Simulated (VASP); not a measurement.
The system is CeCr2B2C.

```xyz
6
Lattice="3.7629 0.0000 0.0000 0.0000 3.7629 0.0000 0.0000 0.0000 4.9562" Properties=species:S:1:pos:R:3 pbc="T T T"
Ce    0.0000    0.0000    0.0000
B     1.8814    1.8814    1.1102
B     1.8814    1.8814    3.8460
Cr    0.0000    1.8814    2.4781
Cr    1.8814    0.0000    2.4781
C     0.0000    0.0000    2.4781
```

Program: VASP 6.6.1. Alike in all runs: task single point; no spin polarisation; cell as given; cutoff (eV) 520; smearing fermi-dirac 0.1 eV.

**Question.** Order these runs on this cell by their pressure, lowest first.
A. level r2SCAN; potentials or basis VASP PAW PBE potentials, release 64 (Ce, B, Cr_pv, C); k mesh 5 × 5 × 4, shifted
B. level revPBE; potentials or basis VASP PAW PBE potentials, release 64 (Ce, B, Cr_pv, C); k mesh 5 × 5 × 4
C. level LDA; potentials or basis VASP PAW LDA potentials, release 64 (Ce, B, Cr_pv, C); k mesh 5 × 5 × 4

**Answer.** C (-9.3 GPa), A (-0.5 GPa), B (3.3 GPa).

Caveats: the run has no spin polarisation; the PAW data sets were made with another functional, which shifts forces and pressure a little (at least some runs); the cell stands under tension (at least some runs); the cell stands under pressure (at least some runs).

Wall-clock times with 6 atoms in the input: revPBE single point, 76 s; LDA single point, 1.7 min; r2SCAN single point, 2.7 min. They ran on one MPI rank of AMD EPYC 7R43 (Zen 3). Launch command: `mpirun -np 1 vasp_std > vasp.out`. Each time covers all that its run computed. The hosts were shared with other jobs, which can slow a run.
